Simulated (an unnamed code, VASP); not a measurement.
**Two plane-wave programs on MgSe**

```
CELL_PARAMETERS angstrom
0.00000 2.75378 2.75378
2.75378 0.00000 2.75378
2.75378 2.75378 0.00000
ATOMIC_POSITIONS crystal
Mg 0.50000 0.50000 0.50000
Se 0.00000 0.00000 0.00000
```

Change from the starting cell: species swapped into the GeAs type (I4mm, No. 107).

Alike in both runs: functional PBE; k mesh 8 × 8 × 8; occupations gaussian, width 0.02 eV; no spin polarisation.

The unnamed code relaxed the structure, and its values are those at the end. VASP's run is a single point on that final structure, the one shown.

```csv
,VASP,unnamed code
version,VASP 6.6.1,unnamed code
potentials or method,"VASP PAW PBE potentials, release 64 (Mg, Se), cutoff 600 eV","scalar-relativistic, plane waves, PAW"
valence electrons in the cell,8,26
```

|  | VASP | unnamed code | unnamed code less VASP |
| --- | --- | --- | --- |
| gap on the k mesh at the Fermi level (eV) | 1.75 | 1.77 | +0.023 |
| least direct gap on the mesh (eV) | 2.39 | 2.40 | +0.011 |
| pressure (GPa) | -0.1 | 0.0 | +0.13 |

VASP's potentials hold 8 valence electrons a cell and the unnamed code's 26, so a difference there can come from the potentials and not from the codes.

Run times:

- unnamed code: 4.8 s of wall time on 1 thread of an Intel Xeon at 2.3 GHz, started by `dft run input.yaml --threads 1 --pin off --max-ram 2304MiB --backend cpu --events-out ev --progress --plain --runs-dir out`.

Each run was timed once on a shared host, so it is rough. The unnamed code's time covers its whole relaxation, of 3 steps. The unnamed code was a development build. These times show the scale of the cost.
